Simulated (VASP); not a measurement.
# WSe2 in VASP: single point with PBE+D3(BJ)

Aim: the single point of WSe2 with PBE+D3(BJ).

All numbers are computed with VASP 6.6.1; they aren't measurements. Logs are shortened: lines on timing, memory, paths and dates and some standing lists are left out, and cuts for length are marked.

## 1. The cell of the first run

The cell holds a slab with vacuum, 6 atoms: a = 3.285 Å, b = 3.285 Å, c = 24.239 Å, α = 90.00°, β = 90.00°, γ = 120.00°.

## 2. Single point, PBE+D3(BJ) (layers slid over each other)

Input file INCAR:

```
PREC = Accurate ; ENCUT = 520
EDIFF = 1E-6 ; ISMEAR = 0
SIGMA = 0.05 ; LREAL = False
LASPH = True ; NELM = 80
ALGO = Normal ; ISIF = 2
LWAVE = False ; LCHARG = False
LDIPOL = True ; IDIPOL = 3
DIPOL = 0.5 0.5 0.398 ; GGA = PE
IVDW = 12 ; NBANDS = 35
```

Input file KPOINTS:

```
regular mesh
0
Gamma
  9 9 1
```

Input file POSCAR:

```
WSe2
1.0
    3.2854928007      0.0000000000      0.0000000000
   -1.6427464003      2.8453202293      0.0000000000
    0.0000000000      0.0000000000     24.2386464730
Se W
4 2
Direct
    0.3333333333      0.6666666667      0.1856539310
    0.3333333333      0.6666666667      0.3246601763
    0.5000000000      1.0000000000      0.4715330639
    0.5000000000      1.0000000000      0.6105393092
    0.6666666667      0.3333333333      0.2551570536
    0.8333333333      0.6666666667      0.5410361865
```

Potentials or basis: VASP PAW PBE potentials, release 64 (Se, W_sv).

The run is started by

```
$ cat potpaw_PBE.64/Se/POTCAR potpaw_PBE.64/W_sv/POTCAR > POTCAR
$ mpirun -np 1 vasp_std > vasp.out
```

OUTCAR:

```text
PREC = Accurate
   ENCUT = 520
   EDIFF = 1E-6
   ISMEAR = 0
   LREAL = False
   LASPH = True
   NELM = 80
   ISIF = 2
   GGA = PE
   IVDW = 12
 IVDW          = 12

 ion  position               nearest neighbor table
   1  0.333  0.667  0.186-   5 2.54   5 2.54   5 2.54
   2  0.333  0.667  0.325-   5 2.54   5 2.54   5 2.54
   3  0.500  0.000  0.472-   6 2.54   6 2.54   6 2.54
   4  0.500  0.000  0.611-   6 2.54   6 2.54   6 2.54
   5  0.667  0.333  0.255-   1 2.54   1 2.54   1 2.54   2 2.54   2 2.54   2 2.54
   6  0.833  0.667  0.541-   3 2.54   3 2.54   3 2.54   4 2.54   4 2.54   4 2.54

  LATTYP: Found a hexagonal cell.
 ALAT       =     3.2854928007
 C/A-ratio  =     7.3774766659

  Lattice vectors:

 A1 = (   3.2854928007,   0.0000000000,   0.0000000000)
 A2 = (  -1.6427464003,   2.8453202293,   0.0000000000)
 A3 = (   0.0000000000,   0.0000000000,  24.2386464730)

Analysis of symmetry for initial positions (statically):
=====================================================================
 Subroutine PRICEL returns:
 Original cell was already a primitive cell.

 Routine SETGRP: Setting up the symmetry group for a
 hexagonal supercell.

 Subroutine GETGRP returns: Found  2 space group operations
 (whereof  2 operations were pure point group operations)
 out of a pool of 24 trial point group operations.

The static configuration has the point symmetry C_1h.

Analysis of symmetry for dynamics (positions and initial velocities):
=====================================================================
 Subroutine PRICEL returns:
 Original cell was already a primitive cell.

 Routine SETGRP: Setting up the symmetry group for a
 hexagonal supercell.

 Subroutine GETGRP returns: Found  2 space group operations
 (whereof  2 operations were pure point group operations)
 out of a pool of 24 trial point group operations.

The dynamic configuration has the point symmetry C_1h.

 Subroutine INISYM returns: Found  2 space group operations
 (whereof  2 operations are pure point group operations),
 and found     1 'primitive' translations

----------------------------------------------------------------------------------------

                                     Primitive cell

  volume of cell :     226.5896

  direct lattice vectors                    reciprocal lattice vectors
     3.285492801  0.000000000  0.000000000     0.304368343  0.175727145  0.000000000
    -1.642746400  2.845320229  0.000000000     0.000000000  0.351454290  0.000000000
     0.000000000  0.000000000 24.238646473     0.000000000  0.000000000  0.041256429

  length of vectors
     3.285492801  3.285492801 24.238646473     0.351454290  0.351454290  0.041256429

  position of ions in fractional coordinates (direct lattice)
     0.333333333  0.666666667  0.185653931
     0.333333333  0.666666667  0.324660176
     0.500000000  0.000000000  0.471533064
     0.500000000  0.000000000  0.610539309
     0.666666667  0.333333333  0.255157054
     0.833333333  0.666666667  0.541036187

  ion indices of the primitive-cell ions
   primitive index   ion index
                 1           1
                 2           2
                 3           3
                 4           4
                 5           5
                 6           6

----------------------------------------------------------------------------------------

 KPOINTS: regular mesh

Automatic generation of k-mesh.
 Grid dimensions read from file:
 generate k-points for:    9    9    1

 Generating k-lattice:

  Cartesian coordinates                     Fractional coordinates (reciprocal lattice)
     0.033818705  0.019525238  0.000000000     0.111111111  0.000000000  0.000000000
     0.000000000  0.039050477  0.000000000     0.000000000  0.111111111  0.000000000
     0.000000000  0.000000000  0.041256429     0.000000000  0.000000000  1.000000000

  Length of vectors
     0.039050477  0.039050477  0.041256429

  Shift w.r.t. Gamma in fractional coordinates (k-lattice)
     0.000000000  0.000000000  0.000000000

 Subroutine IBZKPT returns following result:
 ===========================================

 Found     25 irreducible k-points:

 Following reciprocal coordinates:
            Coordinates               Weight
  0.000000  0.000000  0.000000      1.000000
  0.111111  0.000000  0.000000      4.000000
  0.000000  0.111111  0.000000      2.000000
  0.222222  0.000000  0.000000      4.000000
  0.000000  0.222222  0.000000      2.000000
  0.333333  0.000000  0.000000      4.000000
[... 16 lines left out ...]
 -0.222222 -0.444444  0.000000      4.000000
  0.444444  0.333333  0.000000      4.000000
   k-points           NKPTS =     25   k-points in BZ     NKDIM =     25   number of bands    NBANDS=     35
   number of dos      NEDOS =    301   number of ions     NIONS =      6
   total plane-waves  NPLWV = 103680
   dimension x,y,z NGX =    24 NGY =   24 NGZ =  180
   dimension x,y,z NGXF=    48 NGYF=   48 NGZF=  360
   ions per type =               4   2
   NGX,Y,Z   is equivalent  to a cutoff of  12.14, 12.14, 12.35 a.u.
   NGXF,Y,Z  is equivalent  to a cutoff of  24.29, 24.29, 24.69 a.u.
 SYSTEM =  unknown system
   PREC   = accura    normal or accurate (medium, high low for compatibility)
   ISTART =      0    job   : 0-new  1-cont  2-samecut
   ICHARG =      2    charge: 1-file 2-atom 10-const
   ISPIN  =      1    spin polarized calculation?
   LNONCOLLINEAR =      F non collinear calculations
   LSORBIT =      F    spin-orbit coupling
   LASPH  =      T    aspherical Exc in radial PAW
   ENCUT  =  520.0 eV  38.22 Ry    6.18 a.u.   6.11  6.11 45.07*2*pi/ulx,y,z
   NELM   =     80;   NELMIN=  2; NELMDL= -5     # of ELM steps
   EDIFF  = 0.1E-05   stopping-criterion for ELM
   LREAL  =      F    real-space projection
   EDIFFG = 0.1E-04   stopping-criterion for IOM
   NSW    =      0    number of steps for IOM
   IBRION =     -1    ionic relax: 0-MD 1-quasi-New 2-CG
   NFREE  =      0    steps in history (QN), initial steepest desc. (CG)
   ISIF   =      2    stress and relaxation
   ISYM   =      2    0-nonsym 1-usesym 2-fastsym
   POTIM  = 0.5000    time-step for ionic-motion
   TEBEG  =    0.0;   TEEND  =   0.0 temperature during run
   PSTRESS=    0.0 pullay stress
   NELECT =      52.0000    total number of electrons
   NUPDOWN=      -1.0000    fix difference up-down
   EMIN   =  10.00;   EMAX   =-10.00  energy-range for DOS
   EFERMI =   0.00;   METHOD = LEGACY
   ISMEAR =     0;   SIGMA  =   0.05  broadening in eV -4-tet -1-fermi 0-gaus
   EFERMI_NEDOS =   21; number of points for ismear=-14 and -15
   IALGO  =     38    algorithm
   IMIX   =      4    mixing-type and parameters
     AMIX     =   0.40;   BMIX     =  1.00
     AMIX_MAG =   1.60;   BMIX_MAG =  1.00
  volume/ion in A,a.u.               =      37.76       254.85
  Fermi-wavevector in a.u.,A,eV,Ry     =   1.002296  1.894065 13.668372  1.004597
  Thomas-Fermi vector in A             =   2.134774
   LORBIT       =      0    0 simple, 1 ext, 2 COOP (PROOUT), +10 PAW based schemes
   GGA     = PE    functional components
   LHFCALC =     F    Hartree Fock is set to
   AEXX    =    0.0000 exact exchange contribution
   IVDW    =    12    specifies the selected vdW correction
   LEPSILON=     F    determine dielectric tensor
   LRPA    =     F    only Hartree local field effects (RPA)
 non-spin polarized calculation
 Gauss-broadening in eV      SIGMA  =   0.05
  energy-cutoff  :      520.00
  volume of cell :      226.59
 maximum number of plane-waves:      6144
   NGX = 13   NGY = 13   NGZ = 91

 dipolmoment           0.000000      0.000000     -0.000001 electrons x Angstroem

 number of electron      51.9999989 magnetization

 dipolmoment           0.000000      0.000000      0.000397 electrons x Angstroem

 Free energy of the ion-electron system (eV)
  ---------------------------------------------------
  ext. energy  EPLUGINS =         0.00000000
  ---------------------------------------------------
  free energy    TOTEN  =       -43.18962038 eV

  energy without entropy =      -43.18962038  energy(sigma->0) =      -43.18962038

 E-fermi :   1.3055     XC(G=0):  -6.2681

 val. band max:        0.8788192412   @ k =   0.3333   0.3333   0.0000
 cond. band min:       2.4180424634   @ k =  -0.3333   0.2222   0.0000
 fundamental gap:      1.5392232221
 Fermi energy:         1.3054611725

 k-point     1 :       0.0000    0.0000    0.0000
  band No.  band energies     occupation
      1     -73.1825      2.00000
      2     -73.1753      2.00000
      3     -37.4290      2.00000
      4     -37.4216      2.00000
      5     -37.2940      2.00000
      6     -37.2934      2.00000
[... 27 lines left out ...]
     34       4.0237      0.00000
     35       5.1864      0.00000

 k-point     2 :       0.1111    0.0000    0.0000
  band No.  band energies     occupation
      1     -73.1813      2.00000
      2     -73.1741      2.00000
      3     -37.4237      2.00000
      4     -37.4164      2.00000
      5     -37.3213      2.00000
      6     -37.3145      2.00000
[... 27 lines left out ...]
     34       4.1535      0.00000
     35       5.6043      0.00000

 k-point     3 :       0.0000    0.1111    0.0000
  band No.  band energies     occupation
      1     -73.1813      2.00000
      2     -73.1741      2.00000
      3     -37.4237      2.00000
      4     -37.4164      2.00000
      5     -37.3218      2.00000
      6     -37.3142      2.00000
[... 27 lines left out ...]
     34       4.1703      0.00000
     35       5.6057      0.00000
[... 723 lines left out ...]
 k-point    23 :      -0.2222   -0.4444    0.0000
  band No.  band energies     occupation
      1     -73.1714      2.00000
      2     -73.1642      2.00000
      3     -37.4924      2.00000
      4     -37.4848      2.00000
      5     -37.4035      2.00000
      6     -37.3969      2.00000
[... 27 lines left out ...]
     34       5.5977      0.00000
     35       6.2609      0.00000

 k-point    24 :       0.4444    0.3333    0.0000
  band No.  band energies     occupation
      1     -73.1714      2.00000
      2     -73.1642      2.00000
      3     -37.4918      2.00000
      4     -37.4852      2.00000
      5     -37.4040      2.00000
      6     -37.3966      2.00000
[... 27 lines left out ...]
     34       5.6578      0.00000
     35       6.1521      0.00000

 [... further k-points ...]

------------------------ aborting loop because EDIFF is reached ----------------------------------------

 vacuum level on the upper side and lower side of the slab       (xc-potential included)        -0.155        -0.164

 Edisp (eV)   -2.31158

 E8    (eV) :    -1.0624

  FORCE on cell =-STRESS in cart. coord.  units (eV):
  Direction    XX          YY          ZZ          XY          YZ          ZX
  --------------------------------------------------------------------------------------
  -------------------------------------------------------------------------------------
  Total      -0.02470     0.03633    -0.07625     0.00000     0.20965     0.00000
  in kB      -0.17465     0.25685    -0.53913     0.00000     1.48241     0.00000
  external pressure =       -0.15 kB  Pullay stress =        0.00 kB

 VOLUME and BASIS-vectors are now :
 -----------------------------------------------------------------------------
  energy-cutoff  :      520.00
  volume of cell :      226.59
      direct lattice vectors                 reciprocal lattice vectors
     3.285492801  0.000000000  0.000000000     0.304368343  0.175727145  0.000000000
    -1.642746400  2.845320229  0.000000000     0.000000000  0.351454290  0.000000000
     0.000000000  0.000000000 24.238646473     0.000000000  0.000000000  0.041256429

 POSITION                                       TOTAL-FORCE (eV/Angst)
 -----------------------------------------------------------------------------------
     -0.00000      1.89688      4.50000         0.000000      0.001506     -0.038953
     -0.00000      1.89688      7.86932        -0.000000     -0.041005      0.072361
      1.64275      0.00000     11.42932         0.000000      0.038903     -0.070333
      1.64275      0.00000     14.79865         0.000000      0.000201      0.040014
      1.64275      0.94844      6.18466        -0.000000     -0.010401      0.024378
      1.64275      1.89688     13.11398         0.000000      0.010797     -0.027467
 -----------------------------------------------------------------------------------
    total drift:                               -0.000000      0.000142     -0.000694

  FREE ENERGIE OF THE ION-ELECTRON SYSTEM (eV)
  ---------------------------------------------------
  free  energy   TOTEN  =       -45.5012042464 eV

  energy  without entropy=      -45.5012042464  energy(sigma->0) =      -45.50120425

 vacuum level on the upper side and lower side of the slab         5.812         5.804
```

Run time: 3.7 min. Hardware: 1 thread of AMD EPYC 7R13 (Zen 3), shared host; peak memory 0.39 GiB.

What came out:

```
Free energy                : -45.5012 eV
Largest force              : 0.083 eV/Å
Band gap on the k mesh     : 1.54 eV (least direct gap 1.65 eV)
Dispersion energy per atom : -0.385 eV
```

Forces in eV/Å, atoms in the order of the input:
```
Se   0.000  0.002 -0.039
Se   0.000 -0.041  0.072
Se   0.000  0.039 -0.070
Se   0.000  0.000  0.040
W    0.000 -0.010  0.024
W    0.000  0.011 -0.027
```

Caveat: the cell differs from its parent crystal (layers slid over each other); spin-orbit coupling is left out, which moves the levels of the heavy elements.
